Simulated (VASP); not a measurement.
Wanted: the native input for a VASP 6.6.1 run.

```yaml
Task: single point
Functional: LDA
Potentials_or_basis: VASP PAW LDA potentials, release 64 (Sb)
Cutoff: 520 eV
k_mesh: 5 × 4 × 4
Occupations: fermi-dirac, width 0.05 eV
Spin: no spin polarisation
Dipole_correction: no
Further_INCAR_settings: ALGO = Normal; EDIFF = 1e-07; NBANDS = 12
```

The structure of Sb lies in POSCAR:

```
Sb
1.0
    3.1224020000      0.0000000000      0.0000000000
    0.0000000000      4.3475180000      0.0000000000
   -0.0389150000      0.0000000000      4.4058520000
Sb
2
Direct
    0.0113890000      0.2500000000      0.2411660000
    0.9886110000      0.7500000000      0.7588340000
```

The input as run:

INCAR

```
PREC = Accurate
ENCUT = 520
EDIFF = 1E-7
ISMEAR = -1
SIGMA = 0.05
LREAL = F
LASPH = T
NELM = 100
ALGO = Normal
ISIF = 2
LWAVE = F
LCHARG = T
LELF = T
LVHAR = T
NBANDS = 12
```

KPOINTS

```
Automatic mesh
0
Gamma
  5 4 4
```

Potentials or basis: VASP PAW LDA potentials, release 64 (Sb).

Run with:

```console
$ cat potpaw_LDA.64/Sb/POTCAR > POTCAR
$ mpirun -np 1 vasp_std > vasp.out
```

It gave:

```yaml
Pressure: -3.1 GPa
Largest_force: 0.211 eV/Å
Band_gap_on_the_k_mesh: zero (bands 5 and 6 overlap by 7.75 eV)
```

Caveat: the k points lie up to 0.40 Å⁻¹ apart, too coarse for converged energies and pressures of a metal; spin-orbit coupling is left out, which moves the levels of the heavy elements.

Run time: 6.4 s on 1 thread of Intel(R) Xeon(R) 6975P-C (Granite Rapids), with other jobs on the host, peak memory 0.15 GiB.
